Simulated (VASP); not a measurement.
Wanted: the native input for a VASP 6.6.1 run.

```
Task                   : single point
Functional             : PBEsol
Potentials or basis    : VASP PAW PBE potentials, release 64 (Si, Ni)
Cutoff                 : 520 eV
k mesh                 : 8 × 12 × 4
Occupations            : gaussian, width 0.15 eV
Spin                   : no spin polarisation
Dipole correction      : no
Further INCAR settings : LREAL = Auto; ALGO = Fast; EDIFF = 1e-06; NBANDS = 70
```

The structure of SiNi lies in POSCAR:

```
SiNi
1.0
   -5.0878282958      0.0000000000      0.0000000000
    0.0000000000     -3.3577714519      0.0000000000
    0.0000000000      0.0000000000     11.5556604556
Si Ni
8 8
Direct
    0.6785723358      0.2500000000      0.7589535350
    0.6785723358      0.2500000000      0.2805879540
    0.8214276642      0.7500000000      0.0414051635
    0.8214276642      0.7500000000      0.5197707445
    0.1785723358      0.2500000000      0.9153259985
    0.1785723358      0.2500000000      0.4369604175
    0.3214276642      0.7500000000      0.1977776270
    0.3214276642      0.7500000000      0.6761432080
    0.9906992690      0.7500000000      0.8071875602
    0.9906992690      0.7500000000      0.3288219792
    0.5093007310      0.2500000000      0.0896391887
    0.5093007310      0.2500000000      0.5680047697
    0.4906992690      0.7500000000      0.8670919733
    0.4906992690      0.7500000000      0.3887263923
    0.0093007310      0.2500000000      0.1495436018
    0.0093007310      0.2500000000      0.6279091828
```

This cell differs from its parent crystal: the distance across one plane changed.

These files were run (other wordings do the same):

INCAR

```
SYSTEM = SiNi
PREC     = Accurate       ! precision mode
ENCUT    = 520            ! plane-wave cutoff, eV
EDIFF    = 1E-6           ! SCF threshold, eV
ISMEAR   = 0              ! smearing method
SIGMA    = 0.15           ! smearing width, eV
LREAL    = Auto         
LASPH    = .TRUE.         ! aspherical terms in the spheres
NELM     = 80             ! most SCF steps
ALGO     = Fast           ! electronic algorithm
ISIF     = 2              ! what is computed and relaxed
LWAVE    = .FALSE.        ! write WAVECAR
LCHARG   = .FALSE.        ! write CHGCAR
GGA      = PS             ! functional
NBANDS   = 70             ! bands
```

KPOINTS

```
Automatic mesh
0
G
  8 12 4
  0 0 0
```

Potentials or basis: VASP PAW PBE potentials, release 64 (Si, Ni).

Launch:

```console
$ cat potpaw_PBE.64/Si/POTCAR potpaw_PBE.64/Ni/POTCAR > POTCAR
$ mpirun -np 1 vasp_std > vasp.out
```

Results of the run:

```yaml
Pressure: -4.3 GPa
Largest_force: 1.220 eV/Å
Band_gap_on_the_k_mesh: zero (bands 56 and 57 overlap by 2.07 eV)
```

Caveat: the cell differs from its parent crystal (the distance across one plane changed); the stress differs along the axes, from -8 to -2 GPa; the PAW data sets were made with another functional, which shifts forces and pressure a little.

It took 93 min on 1 thread of Oxide Virtual Turin-like Processor (shared host), peak memory 1 GiB.
